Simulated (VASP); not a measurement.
A run of VASP 6.6.1:

File INCAR:

```
SYSTEM = BN
PREC = Accurate
ENCUT = 520
EDIFF = 1E-6
ISMEAR = 0
SIGMA = 0.05
LREAL = .FALSE.
LASPH = .TRUE.
NELM = 80
ALGO = Normal
ISIF = 2
LWAVE = .FALSE.
LCHARG = .TRUE.
LDIPOL = .TRUE.
IDIPOL = 3
DIPOL = 0.5 0.5 0.500
GGA = PE
IVDW = 12
LELF = .TRUE.
LVHAR = .TRUE.
LVACPOTAV = .TRUE.
NBANDS = 26
```

File KPOINTS:

```
Automatic mesh
0
G
  12 12 1
  0 0 0
```

The input POSCAR:

```
BN
1.0
    2.5051851807      0.0000000000      0.0000000000
    1.2500915888      2.1709960408      0.0000000000
    0.0000000000      0.0000000000     32.0184465684
B N
4 4
Direct
    0.4998931263      0.4998931263      0.3435519577
    0.9998931263      0.9998931263      0.4478506526
    0.4998931263      0.4998931263      0.5521493474
    0.9998931263      0.9998931263      0.6564480423
    0.8334068837      0.8334068837      0.3435519577
    0.3334068837      0.3334068837      0.4478506526
    0.8334068837      0.8334068837      0.5521493474
    0.3334068837      0.3334068837      0.6564480423
```

Potentials or basis: VASP PAW PBE potentials, release 64 (B, N).

Command:

```sh
$ cat potpaw_PBE.64/B/POTCAR potpaw_PBE.64/N/POTCAR > POTCAR
$ mpirun -np 1 vasp_std > vasp.out
```

Hardware: 1 thread of Intel(R) Xeon(R) Platinum 8375C CPU @ 2.90GHz (Ice Lake), with other jobs on the host.

Question: Estimate the wall time of this run.

Answer: Run time: 3.5 min on 1 thread of Intel(R) Xeon(R) Platinum 8375C CPU @ 2.90GHz (Ice Lake), with other jobs on the host, peak memory 0.39 GiB. Counts: scf iterations 23, k points 43.
